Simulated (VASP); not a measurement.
CaBeF2:

```
CELL_PARAMETERS angstrom
0.00000 3.30435 3.30435
3.30435 0.00000 3.30435
3.30435 3.30435 0.00000
ATOMIC_POSITIONS crystal
Ca 0.00000 0.00000 0.00000
Ca 0.25000 0.25000 0.25000
Be 0.50000 0.50000 0.50000
Be 0.75000 0.75000 0.75000
F 0.12500 0.62500 0.62500
F 0.62500 0.12500 0.62500
F 0.62500 0.62500 0.12500
F 0.62500 0.62500 0.62500
```

The cell was generated, and may not be a known phase.

| Item | Value |
| --- | --- |
| Program | VASP 6.6.1 |
| Task | relaxation of cell and atoms |
| Functional | PBE |
| Potentials or basis | VASP PAW PBE potentials, release 64 (Ca_sv, Be, F) |
| Cutoff | 600 eV |
| k mesh | 4 × 4 × 4 |
| Occupations | gaussian, width 0.1 eV |
| Spin | no spin polarisation |

At the start: pressure 74.8 GPa; volume 9.02 Å³/atom.

Question: Where does the relaxation end?

Answer: Over 4 steps the energy falls by 1068.1 meV/atom and the volume is 15.29 Å³/atom (+69.5 %); space group Fd-3m (No. 227, to 0.1 Å) before and after.

The path:
| step | energy change (eV) | largest force (eV/Å) | pressure (GPa) | volume (Å³) |
| --- | --- | --- | --- | --- |
| 1 | 0.0000 | 0.0000 | 74.78 | 72.16 |
| 2 | -8.5209 | 0.0000 | -2.21 | 125.66 |
| 3 | -8.5421 | 0.0000 | 0.74 | 121.18 |
| 4 | -8.5445 | 0.0000 | -0.05 | 122.34 |

Final structure:
```
Ca Be F
1.0
     0.00000    3.94012    3.94012
     3.94012    0.00000    3.94012
     3.94012    3.94012    0.00000
Ca Be F
2 2 4
Cartesian
  7.8802 3.9401 3.9401
  1.9701 1.9701 1.9701
  3.9401 3.9401 3.9401
  5.9102 5.9102 5.9102
  4.9252 2.9551 2.9551
  2.9551 4.9252 2.9551
  2.9551 2.9551 4.9252
  4.9252 4.9252 4.9252
```

Caveat: the k points lie up to 0.35 Å⁻¹ apart in the final cell; the volume moved by over 15 % at a fixed basis, so the end points are rough.

The PBE cell relaxation behind this (8 atoms in its input) needed 59 s of wall time on one MPI rank of Intel Xeon 6975P-C (Granite Rapids). The command was `mpirun -np 1 vasp_std > vasp.out`. The host was shared with other jobs.
